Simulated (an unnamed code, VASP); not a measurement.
# One calculation of Cd3O2, two programs

```
Cd O
1.0
     3.34246    0.00000    0.00000
    -1.67123    2.89466    0.00000
     0.00000    0.00000    8.51895
Cd O
3 2
Direct
  0.00000 0.00000 0.34166
  0.00000 0.00000 0.65834
  0.00000 0.00000 0.00000
  0.33333 0.66667 0.83115
  0.66667 0.33333 0.16885
```

Alike in both runs: task single point; functional PBE; k mesh 6 × 6 × 2; occupations gaussian, width 0.1 eV; collinear spin.

|  | VASP | unnamed code |
| --- | --- | --- |
| version | VASP 6.6.1 | unnamed code |
| potentials or method | VASP PAW PBE potentials, release 64 (Cd, O) | scalar-relativistic, plane waves, PAW |
| plane-wave cutoff (eV) | 600 | 420 |
| valence electrons in the cell | 48 | 72 |

The unnamed code gave:

```
gap on the k mesh at the Fermi level (eV)                     : none
pressure (GPa)                                                : -0.5
traceless stress, the component that is largest in VASP (GPa) : 0.93
rms of the force components (eV/Å)                            : 0.050
net moment per atom (μB)                                      : 0.00
```

Q: Which values does VASP return?

A: gap on the k mesh at the Fermi level (eV): none; pressure (GPa): 0.1; traceless stress, the component that is largest in VASP (GPa): 1.13; rms of the force components (eV/Å): 0.040; net moment per atom (μB): 0.00.

Atom by atom the forces differ by 0.013 eV/Å (rms over components). A gap of «none» marks a metal or a gap that the smearing closes. VASP's potentials hold 48 valence electrons a cell and the unnamed code's 72, so a difference there can come from the potentials and not from the codes. The unnamed code's warnings: seeded moment not kept.

The k mesh is coarse, so the values compare programs but aren't converged.

How long it took:

- unnamed code: 9.3 s of wall time on 1 thread of an Arm Neoverse V2, started by `dft run input.yaml --threads 1 --pin off --max-ram 2560MiB --backend cpu --events-out ev --progress --plain --runs-dir out`.

Each run was timed once on a host shared with other jobs, which can slow it. A run may also have computed things that aren't shown. The unnamed code was a development build.
